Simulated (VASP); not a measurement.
Runs of VASP 6.6.1 on C. The structure is that of space group Fmmm (No. 69), or close to it. The cells are those of the table. 

| cell | pressure (GPa) | largest force (eV/Å) |
| --- | --- | --- |
| a = 2.459, b = 2.459, c = 7.378 Å, angles 90.0, 90.0, 120.0°, 4 atoms | 0.7 | - |
| a = 2.420, b = 2.420, c = 7.309 Å, angles 90.0, 90.0, 121.3°, 4 atoms | 20.3 | 0.48 |
| a = 2.496, b = 2.496, c = 7.440 Å, angles 90.0, 90.0, 118.7°, 4 atoms | -14.3 | 0.21 |
| a = 2.488, b = 2.488, c = 7.309 Å, angles 90.0, 90.0, 115.9°, 4 atoms | (a) | 0.60 |
| a = 2.426, b = 2.426, c = 7.374 Å, angles 90.0, 90.0, 122.6°, 4 atoms | 24.8 | 0.98 |
| a = 2.521, b = 2.521, c = 7.710 Å, angles 90.0, 90.0, 123.9°, 4 atoms | -1.0 | 0.75 |
| a = 2.453, b = 2.453, c = 7.312 Å, angles 90.0, 90.0, 118.7°, 4 atoms | (b) | 0.33 |
| a = 2.433, b = 2.433, c = 7.440 Å, angles 90.0, 90.0, 123.9°, 4 atoms | 29.7 | 1.51 |

Alike in all rows: task single point; level PBEsol; potentials or basis VASP PAW PBE potentials, release 64 (C); no spin polarisation; k mesh 21 × 21 × 6; cutoff (eV) 520; smearing gaussian 0.15 eV.

**Question.** Fill in the values left out.

**Answer.** (a) -18.8; (b) -2.5.

Caveats: this functional lacks dispersion, which binds layers or chains, so the pressure and a relaxed spacing across them are unreliable; the PAW data sets were made with another functional, which shifts forces and pressure a little; the stress differs along the axes, from 0 to 43 GPa (at least some runs); the stress differs along the axes, from -31 to -0 GPa (at least some runs); the stress differs along the axes, from -57 to 0 GPa (at least some runs); the stress differs along the axes, from -0 to 63 GPa (at least some runs); the stress differs along the axes, from -33 to 30 GPa (at least some runs).

Time and hardware: 8 timed runs behind this (PBEsol single point; inputs of 4 atoms) needed 1.8 to 2.8 min of wall time each (median 2.1 min), on one MPI rank of AMD EPYC 9R45 (Zen 5) or Intel Xeon 6975P-C (Granite Rapids). Launch command: `mpirun -np 1 vasp_std > vasp.out`. The hosts were shared with other jobs.
